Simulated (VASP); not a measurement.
Write the native input for VASP 6.6.1 that does the following.

| Quantity | Value |
| --- | --- |
| Task | relaxation of shape and atoms at fixed volume |
| Functional | PBE |
| Potentials or basis | VASP PAW PBE potentials, release 64 (Mg, Te) |
| Cutoff | 600 eV |
| k mesh | 6 × 6 × 6 |
| Occupations | gaussian, width 0.1 eV |
| Spin | no spin polarisation |
| Dipole correction | no |
| Further INCAR settings | ALGO = Normal; EDIFF = 1e-07; IBRION = 2; EDIFFG = -0.01; NSW = 50; ISIF = 4 |

The structure of Mg5Te3 lies in POSCAR:

```
Mg5Te3
1.0
    4.1843175358      2.4158168557      3.7656757137
   -4.1843175358      2.4158168557      3.7656757137
    0.0000000000     -4.8316337114      3.7656757137
Mg Te
5 3
Direct
    0.7500369263      0.1475065935      0.7500369263
    0.7500369263      0.7500369263      0.1475065935
    0.1475065935      0.7500369263      0.7500369263
    0.6767686500      0.6767686500      0.6767686500
    0.1192778179      0.1192778179      0.1192778179
    0.4446042410      0.9884640538      0.4446042410
    0.4446042410      0.4446042410      0.9884640538
    0.9884640538      0.4446042410      0.4446042410
```

The input as run:

INCAR

```
SYSTEM = Mg5Te3
  ALGO = Normal
  EDIFF = 1E-7
  EDIFFG = -0.01
  ENCUT = 600
  GGA = PE
  GGA_COMPAT = .FALSE.
  IBRION = 2
  ISIF = 4
  ISMEAR = 0
  LASPH = .TRUE.
  LCHARG = .FALSE.
  LREAL = .FALSE.
  LWAVE = .FALSE.
  NELM = 120
  NELMIN = 4
  NSW = 50
  PREC = Accurate
  SIGMA = 0.1
```

KPOINTS

```
k-points
0
G
  6 6 6
  0 0 0
```

Potentials or basis: VASP PAW PBE potentials, release 64 (Mg, Te).

Run with:

```sh
$ cat potpaw_PBE.64/Mg/POTCAR potpaw_PBE.64/Te/POTCAR > POTCAR
$ mpirun -np 1 vasp_std > vasp.out
```

It gave:

The energy gained by relaxing is 0.8 meV/atom and the ionic steps are 12. The pressure after relaxing is 1.7 GPa, the largest force after relaxing is 0.009 eV/Å and the band gap on the k mesh is zero (bands 14 and 15 overlap by 0.53 eV).

Caveat: semilocal functionals underestimate gaps, and a narrow one can read as zero; spin-orbit coupling is left out, which moves the levels of the heavy elements.

It took 9.5 min on 1 thread of Oxide Virtual Turin-like Processor, with other jobs on the host, peak memory 0.43 GiB.
